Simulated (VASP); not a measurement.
# Mn3Si (R-3m) in VASP: single point with PBE

Aim: the single point of Mn3Si with PBE.

Program: VASP 6.6.1. These are calculated values, not measurements. Logs are shortened: lines on timing, memory, paths and dates and some standing lists are left out, and cuts for length are marked.

## 1. The cell of the first run

The structure is trigonal, space group R-3m (No. 166). Conventional cell: a = 4.012 Å, b = 4.012 Å, c = 13.684 Å, α = 90.00°, β = 90.00°, γ = 120.00°. Mn (site symmetry 2/m) has 4 Mn at 2.01 Å and 2 Si at 2.56 Å within 2.7 Å. Within 3.4 Å of Si (site symmetry -3m) lie 6 Mn at 2.56 Å.

The cell was built from a structure type or drawn by symmetry, and may not be a known phase.

## 2. Single point, PBE, collinear spin, ferromagnetic start

The input, INCAR:

```
  ALGO = Normal
  EDIFF = 1E-6
  ENCUT = 500
  GGA = PE
  GGA_COMPAT = F
  ISIF = 2
  ISMEAR = 0
  ISPIN = 2
  LASPH = T
  LCHARG = F
  LMAXMIX = 4
  LORBIT = 11
  LREAL = F
  LWAVE = F
  MAGMOM = 4 4 4 0
  NBANDS = 34
  NELM = 200
  PREC = Accurate
  SIGMA = 0.1
```

The input, KPOINTS:

```
k-points
0
Gamma
  6 6 6
```

The input, POSCAR:

```
Mn3Si
1.0
    2.0059941600      1.1581612700      4.5612507000
   -2.0059941600      1.1581612700      4.5612507000
    0.0000000000     -2.3163225400      4.5612507000
Mn Si
3 1
Direct
    0.5000000000      0.5000000000      0.0000000000
    0.0000000000      0.5000000000      0.5000000000
    0.5000000000      0.0000000000      0.5000000000
    0.5000000000      0.5000000000      0.5000000000
```

Potentials or basis: VASP PAW PBE potentials, release 64 (Mn_pv, Si).

The run is started by

```sh
> cat potpaw_PBE.64/Mn_pv/POTCAR potpaw_PBE.64/Si/POTCAR > POTCAR
> mpirun -np 1 vasp_std > vasp.out
```

OUTCAR:

```text
EDIFF = 1E-6
   ENCUT = 500
   GGA = PE
   ISIF = 2
   ISMEAR = 0
   ISPIN = 2
   LASPH = T
   LORBIT = 11
   LREAL = F
   NELM = 200
   PREC = Accurate

 ion  position               nearest neighbor table
   1  0.500  0.500  0.000-   2 2.01   3 2.01   3 2.01   2 2.01   4 2.56   4 2.56
   2  0.000  0.500  0.500-   3 2.01   3 2.01   1 2.01   1 2.01   4 2.56   4 2.56
   3  0.500  0.000  0.500-   2 2.01   2 2.01   1 2.01   1 2.01   4 2.56   4 2.56
   4  0.500  0.500  0.500-   2 2.56   3 2.56   3 2.56   2 2.56   1 2.56   1 2.56

  LATTYP: Found a trigonal (rhomboedric) cell.
 ALAT       =     5.1156972199
 COS(alpha) =     0.6924755427

  Lattice vectors:

 A1 = (   2.0059941600,   1.1581612700,   4.5612507000)
 A2 = (  -2.0059941600,   1.1581612700,   4.5612507000)
 A3 = (   0.0000000000,  -2.3163225400,   4.5612507000)

Analysis of symmetry for initial positions (statically):
=====================================================================
 Subroutine PRICEL returns:
 Original cell was already a primitive cell.

 Routine SETGRP: Setting up the symmetry group for a
 trigonal (rhombohedral) supercell.

 Subroutine GETGRP returns: Found 12 space group operations
 (whereof 12 operations were pure point group operations)
 out of a pool of 12 trial point group operations.

The static configuration has the point symmetry D_3d.

Analysis of symmetry for dynamics (positions and initial velocities):
=====================================================================
 Subroutine PRICEL returns:
 Original cell was already a primitive cell.

 Routine SETGRP: Setting up the symmetry group for a
 trigonal (rhombohedral) supercell.

 Subroutine GETGRP returns: Found 12 space group operations
 (whereof 12 operations were pure point group operations)
 out of a pool of 12 trial point group operations.

The dynamic configuration has the point symmetry D_3d.

Analysis of structural, dynamic, and magnetic symmetry:
=====================================================================
 Subroutine PRICEL returns:
 Original cell was already a primitive cell.

 Routine SETGRP: Setting up the symmetry group for a
 trigonal (rhombohedral) supercell.

 Subroutine GETGRP returns: Found 12 space group operations
 (whereof 12 operations were pure point group operations)
 out of a pool of 12 trial point group operations.

The overall configuration has the point symmetry D_3d.

 Subroutine INISYM returns: Found 12 space group operations
 (whereof 12 operations are pure point group operations),
 and found     1 'primitive' translations

----------------------------------------------------------------------------------------

                                     Primitive cell

  volume of cell :      63.5820

  direct lattice vectors                    reciprocal lattice vectors
     2.005994160  1.158161270  4.561250700     0.249252969  0.143906268  0.073079371
    -2.005994160  1.158161270  4.561250700    -0.249252969  0.143906268  0.073079371
     0.000000000 -2.316322540  4.561250700     0.000000000 -0.287812537  0.073079371

  length of vectors
     5.115697220  5.115697220  5.115697221     0.296945536  0.296945536  0.296945535

  position of ions in fractional coordinates (direct lattice)
     0.500000000  0.500000000  1.000000000
     1.000000000  0.500000000  0.500000000
     0.500000000  1.000000000  0.500000000
     0.500000000  0.500000000  0.500000000

  ion indices of the primitive-cell ions
   primitive index   ion index
                 1           1
                 2           2
                 3           3
                 4           4

----------------------------------------------------------------------------------------

 KPOINTS: k-points

Automatic generation of k-mesh.
 Grid dimensions read from file:
 generate k-points for:    6    6    6

 Generating k-lattice:

  Cartesian coordinates                     Fractional coordinates (reciprocal lattice)
     0.041542161  0.023984378  0.012179895     0.166666667 -0.000000000 -0.000000000
    -0.041542161  0.023984378  0.012179895    -0.000000000  0.166666667 -0.000000000
     0.000000000 -0.047968756  0.012179895    -0.000000000 -0.000000000  0.166666667

  Length of vectors
     0.049490923  0.049490923  0.049490923

  Shift w.r.t. Gamma in fractional coordinates (k-lattice)
     0.000000000  0.000000000  0.000000000

 Subroutine IBZKPT returns following result:
 ===========================================

 Found     32 irreducible k-points:

 Following reciprocal coordinates:
            Coordinates               Weight
  0.000000  0.000000  0.000000      1.000000
  0.166667 -0.000000  0.000000      6.000000
  0.333333 -0.000000  0.000000      6.000000
  0.500000  0.000000  0.000000      3.000000
  0.166667  0.166667  0.000000      6.000000
  0.333333  0.166667 -0.000000     12.000000
[... 16 lines left out ...]
  0.500000  0.500000  0.166667      6.000000
 -0.333333  0.500000  0.166667     12.000000
 [... further k-points ...]
   k-points           NKPTS =     32   k-points in BZ     NKDIM =     32   number of bands    NBANDS=     34
   number of dos      NEDOS =    301   number of ions     NIONS =      4
   total plane-waves  NPLWV =  64000
   dimension x,y,z NGX =    40 NGY =   40 NGZ =   40
   dimension x,y,z NGXF=    80 NGYF=   80 NGZF=   80
   ions per type =               3   1
   NGX,Y,Z   is equivalent  to a cutoff of  13.00, 13.00, 13.00 a.u.
   NGXF,Y,Z  is equivalent  to a cutoff of  26.00, 26.00, 26.00 a.u.
 SYSTEM =  unknown system
   PREC   = accura    normal or accurate (medium, high low for compatibility)
   ISTART =      0    job   : 0-new  1-cont  2-samecut
   ICHARG =      2    charge: 1-file 2-atom 10-const
   ISPIN  =      2    spin polarized calculation?
   LNONCOLLINEAR =      F non collinear calculations
   LSORBIT =      F    spin-orbit coupling
   LASPH  =      T    aspherical Exc in radial PAW
   ENCUT  =  500.0 eV  36.75 Ry    6.06 a.u.   9.33  9.33  9.33*2*pi/ulx,y,z
   NELM   =    200;   NELMIN=  2; NELMDL= -5     # of ELM steps
   EDIFF  = 0.1E-05   stopping-criterion for ELM
   LREAL  =      F    real-space projection
   EDIFFG = 0.1E-04   stopping-criterion for IOM
   NSW    =      0    number of steps for IOM
   IBRION =     -1    ionic relax: 0-MD 1-quasi-New 2-CG
   NFREE  =      0    steps in history (QN), initial steepest desc. (CG)
   ISIF   =      2    stress and relaxation
   ISYM   =      2    0-nonsym 1-usesym 2-fastsym
   POTIM  = 0.5000    time-step for ionic-motion
   TEBEG  =    0.0;   TEEND  =   0.0 temperature during run
   PSTRESS=    0.0 pullay stress
   NELECT =      43.0000    total number of electrons
   NUPDOWN=      -1.0000    fix difference up-down
   EMIN   =  10.00;   EMAX   =-10.00  energy-range for DOS
   EFERMI =   0.00;   METHOD = LEGACY
   ISMEAR =     0;   SIGMA  =   0.10  broadening in eV -4-tet -1-fermi 0-gaus
   EFERMI_NEDOS =   21; number of points for ismear=-14 and -15
   IALGO  =     38    algorithm
   IMIX   =      4    mixing-type and parameters
     AMIX     =   0.40;   BMIX     =  1.00
     AMIX_MAG =   1.60;   BMIX_MAG =  1.00
  volume/ion in A,a.u.               =      15.90       107.27
  Fermi-wavevector in a.u.,A,eV,Ry     =   1.436988  2.715513 28.095124  2.064933
  Thomas-Fermi vector in A             =   2.556115
   LORBIT       =     11    0 simple, 1 ext, 2 COOP (PROOUT), +10 PAW based schemes
   GGA     = PE    functional components
   LHFCALC =     F    Hartree Fock is set to
   AEXX    =    0.0000 exact exchange contribution
   IVDW    =     0    specifies the selected vdW correction
   LEPSILON=     F    determine dielectric tensor
   LRPA    =     F    only Hartree local field effects (RPA)
 spin polarized calculation
 Gauss-broadening in eV      SIGMA  =   0.10
  energy-cutoff  :      500.00
  volume of cell :       63.58
 maximum number of plane-waves:      1636
 NGX is ok and might be reduce to    40
   NGX = 19   NGY = 19   NGZ = 19

 number of electron      43.0000000 magnetization      12.0000000

 number of electron      42.9999972 magnetization       0.0008286

 Free energy of the ion-electron system (eV)
  ---------------------------------------------------
  ext. energy  EPLUGINS =         0.00000000
  ---------------------------------------------------
  free energy    TOTEN  =       -25.85360656 eV

  energy without entropy =      -25.82911285  energy(sigma->0) =      -25.84135971

 E-fermi :   6.3650     XC(G=0): -11.0078

 val. band max:        6.3417726160   @ k =   0.5000   0.3333   0.0000
 cond. band min:       6.3658418057   @ k =   0.5000   0.5000   0.0000
 fundamental gap:      0.0240691897
 Fermi energy:         6.3649725804

 spin component 1

 k-point     1 :       0.0000    0.0000    0.0000
  band No.  band energies     occupation
      1     -44.0374      1.00000
      2     -42.5028      1.00000
      3     -42.5028      1.00000
      4     -41.8459      1.00000
      5     -41.3644      1.00000
      6     -41.3644      1.00000
[... 25 lines left out ...]
     32      14.2192      0.00000
     33      14.2192      0.00000

 k-point     2 :       0.1667   -0.0000    0.0000
  band No.  band energies     occupation
      1     -43.8833      1.00000
      2     -42.4872      1.00000
      3     -42.3924      1.00000
      4     -41.8177      1.00000
      5     -41.3950      1.00000
      6     -41.3649      1.00000
[... 25 lines left out ...]
     32      14.0196      0.00000
     33      14.3066      0.00000
[... 754 lines left out ...]
     32      14.7714      0.00000
     33      15.1840      0.00000

 k-point    24 :      -0.3333    0.5000    0.1667
  band No.  band energies     occupation
      1     -43.2255      1.00000
      2     -42.4333      1.00000
      3     -41.8561      1.00000
      4     -41.7548      1.00000
      5     -41.6840      1.00000
      6     -41.5219      1.00000
[... 25 lines left out ...]
     32      14.9214      0.00000
     33      15.3114      0.00000

 [... further k-points ...]

 spin component 2

 k-point     1 :       0.0000    0.0000    0.0000
  band No.  band energies     occupation
      1     -44.0372      1.00000
      2     -42.5025      1.00000
      3     -42.5025      1.00000
      4     -41.8456      1.00000
      5     -41.3641      1.00000
      6     -41.3641      1.00000
[... 25 lines left out ...]
     32      14.2194      0.00000
     33      14.2194      0.00000

 k-point     2 :       0.1667   -0.0000    0.0000
  band No.  band energies     occupation
      1     -43.8830      1.00000
      2     -42.4870      1.00000
      3     -42.3921      1.00000
      4     -41.8175      1.00000
      5     -41.3947      1.00000
      6     -41.3646      1.00000
[... 25 lines left out ...]
     32      14.0196      0.00000
     33      14.3068      0.00000
[... 754 lines left out ...]
     32      14.7715      0.00000
     33      15.1841      0.00000

 k-point    24 :      -0.3333    0.5000    0.1667
  band No.  band energies     occupation
      1     -43.2252      1.00000
      2     -42.4330      1.00000
      3     -41.8559      1.00000
      4     -41.7545      1.00000
      5     -41.6837      1.00000
      6     -41.5216      1.00000
[... 25 lines left out ...]
     32      14.9214      0.00000
     33      15.3115      0.00000

 [... further k-points ...]

 [bands above 33 left out]

------------------------ aborting loop because EDIFF is reached ----------------------------------------

  FORCE on cell =-STRESS in cart. coord.  units (eV):
  Direction    XX          YY          ZZ          XY          YZ          ZX
  --------------------------------------------------------------------------------------
  -------------------------------------------------------------------------------------
  Total       17.0413385     17.0413385     -8.0170238     -0.0000000      0.0000000      0.0000000
  in kB      429.4181432    429.4181445   -202.0179032     -0.0000000      0.0000000      0.0000000
  external PRESSURE =     218.9394615 kB  Pullay stress =       0.0000000 kB

 VOLUME and BASIS-vectors are now :
 -----------------------------------------------------------------------------
  energy-cutoff  :      500.00
  volume of cell :       63.58
      direct lattice vectors                 reciprocal lattice vectors
     2.005994160  1.158161270  4.561250700     0.249252969  0.143906268  0.073079371
    -2.005994160  1.158161270  4.561250700    -0.249252969  0.143906268  0.073079371
     0.000000000 -2.316322540  4.561250700     0.000000000 -0.287812537  0.073079371

 POSITION                                       TOTAL-FORCE (eV/Angst)
 -----------------------------------------------------------------------------------
      0.00000      1.15816      4.56125         0.000000     -0.000000     -0.000000
     -1.00300     -0.57908      4.56125         0.000000      0.000000     -0.000000
      1.00300     -0.57908      4.56125         0.000000      0.000000      0.000000
      0.00000      0.00000      6.84188        -0.000000      0.000000      0.000000
 -----------------------------------------------------------------------------------
    total drift:                                0.000000      0.000000     -0.000000

  FREE ENERGIE OF THE ION-ELECTRON SYSTEM (eV)
  ---------------------------------------------------
  free  energy   TOTEN  =       -25.8536065649 eV

  energy  without entropy=      -25.8291128473  energy(sigma->0) =      -25.84135971

 total charge

# of ion       s       p       d       tot
------------------------------------------
    1        0.473   6.380   5.556  12.409
    2        0.473   6.380   5.556  12.409
    3        0.473   6.380   5.556  12.409
    4        0.789   0.754   0.000   1.544
--------------------------------------------------
tot          2.210  19.894  16.667  38.771

 magnetization (x)

# of ion       s       p       d       tot
------------------------------------------
    1        0.000   0.000   0.000   0.000
    2        0.000   0.000   0.000   0.000
    3        0.000   0.000   0.000   0.000
    4       -0.000  -0.000   0.000  -0.000
--------------------------------------------------
tot          0.000   0.000   0.001   0.001
```

Run time: 5.4 min. Hardware: 1 thread of Intel Xeon 8259CL, shared host; peak memory 0.34 GiB.

Results:

* Free energy: -25.8536 eV
* Pressure: 21.9 GPa
* Net moment: 0.00 μB per cell
* Valence electrons inside the program's atomic spheres: Mn 12.41; Si 1.54

Levels at points of the mesh, in eV from the Fermi level:
Spin up:
| k point | band 19 | band 20 | band 21 | band 22 | band 23 | band 24 |
| --- | --- | --- | --- | --- | --- | --- |
| (0.00, 0.00, 0.00) | 0.36 | 0.36 | 1.69 | 1.69 | 1.69 | 1.85 |
| (0.50, 0.00, 0.00) | -1.06 | -0.98 | -0.58 | -0.58 | -0.19 | 0.53 |
| (0.50, 0.50, 0.00) | -1.19 | -1.00 | -0.80 | -0.57 | -0.46 | 0.00 |
| (0.50, 0.50, 0.50) | -0.33 | -0.33 | 1.64 | 1.64 | 1.69 | 2.01 |
Spin down:
```csv
k point,band 18,band 19,band 20,band 21,band 22,band 23,band 24,band 25
"(0.00, 0.00, 0.00)",-2.32,0.36,0.36,1.69,1.69,1.69,1.85,1.85
"(0.50, 0.00, 0.00)",-1.42,-1.06,-0.98,-0.58,-0.58,-0.19,0.53,0.83
"(0.50, 0.50, 0.00)",-1.20,-1.19,-0.99,-0.80,-0.57,-0.46,0.00,0.18
"(0.50, 0.50, 0.50)",-2.42,-0.33,-0.33,1.64,1.64,1.69,2.01,2.01
```

Caveat: atoms lie so close that the PAW spheres overlap strongly, which falsifies energies and pressures; the cell stands under pressure.
